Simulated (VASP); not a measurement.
Wanted: the native input for a VASP 6.6.1 run.

| Quantity | Value |
| --- | --- |
| Task | single point |
| Functional | LDA |
| Potentials or basis | VASP PAW LDA potentials, release 64 (Al, Ga_d, N) |
| Cutoff | 600 eV |
| k mesh | 8 × 8 × 6 |
| Occupations | gaussian, width 0.05 eV |
| Spin | no spin polarisation |
| Dipole correction | no |
| Further INCAR settings | ALGO = Normal; EDIFF = 1e-06; NBANDS = 21 |

The structure of AlGaN2 lies in POSCAR:

```
AlGaN2
1.0
    3.0937638930      0.0000000000      0.0000000000
    0.0000000000      3.0937638930      0.0000000000
    0.0000000000      0.0000000000      4.3574803709
Al Ga N
1 1 2
Direct
    0.5000000000      0.5000000000      0.5000000000
    0.0000000000      0.0000000000      0.0000000000
    0.5000000000      0.0000000000      0.7382648100
    0.0000000000      0.5000000000      0.2617351900
```

This cell differs from its parent crystal: strain -0.015 along x and y, -0.015 along z.

One way to write it, as run:

INCAR

```
PREC = Accurate
ENCUT = 600
EDIFF = 1E-6
ISMEAR = 0
SIGMA = 0.05
LREAL = False
LASPH = True
NELM = 120
ALGO = Normal
ISIF = 2
LWAVE = False
LCHARG = True
GGA = CA
LELF = True
LVHAR = True
NBANDS = 21
GGA_COMPAT = False
```

KPOINTS

```
regular mesh
0
Gamma
  8 8 6
```

Potentials or basis: VASP PAW LDA potentials, release 64 (Al, Ga_d, N).

The run is started by

```bash
$ cat potpaw_LDA.64/Al/POTCAR potpaw_LDA.64/Ga_d/POTCAR potpaw_LDA.64/N/POTCAR > POTCAR
$ mpirun -np 1 vasp_std > vasp.out
```

Results of the run:

```yaml
Pressure: 5.1 GPa
Largest_force: 0.175 eV/Å
Band_gap_on_the_k_mesh: 3.21 eV
```

Caveat: the cell differs from its parent crystal (strain -0.015 along x and y, -0.015 along z); the cell stands under pressure.

It took 92 s on 1 thread of Intel Xeon 8481C, on a shared host, peak memory 0.2 GiB.
